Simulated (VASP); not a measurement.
SiW3:

```
Si W
1.0
    -2.60617    2.60617    2.60617
     2.60617   -2.60617    2.60617
     2.60617    2.60617   -2.60617
Si W
1 3
Direct
  0.00000 0.00000 0.00000
  0.50000 0.50000 0.00000
  0.50000 0.00000 0.50000
  0.00000 0.50000 0.50000
```

Base run:

* Program: VASP 6.6.1
* Functional: revPBE
* Potentials or basis: VASP PAW PBE potentials, release 64 (Si, W_sv)
* Cutoff: 500 eV
* k mesh: 6 × 6 × 6
* Occupations: gaussian, width 0.1 eV
* Spin: no spin polarisation

Its results: band gap on the k mesh zero (bands 23 and 24 overlap by 1.50 eV); pressure 2.5 GPa.

Question: The run is repeated on the same cell with these changes: functional from revPBE to LDA; potentials or basis from VASP PAW PBE potentials, release 64 (Si, W_sv) to VASP PAW LDA potentials, release 64 (Si, W_sv). What comes out?

Answer: Band gap on the k mesh zero (bands 23 and 24 overlap by 1.48 eV); pressure -8.4 GPa.

Caveats: spin-orbit coupling is left out, which moves the levels of the heavy elements; the PAW data sets were made with another functional, which shifts forces and pressure a little (at least some runs); the cell stands under tension (at least some runs).

Wall-clock times with 4 atoms in the input: revPBE single point, 26 s; LDA single point, 38 s. They ran on one MPI rank of Intel Xeon 8481C. Launch command: `mpirun -np 1 vasp_std > vasp.out`. The times give a sense of scale, and aren't a controlled comparison. The hosts were shared with other jobs, which can slow a run.
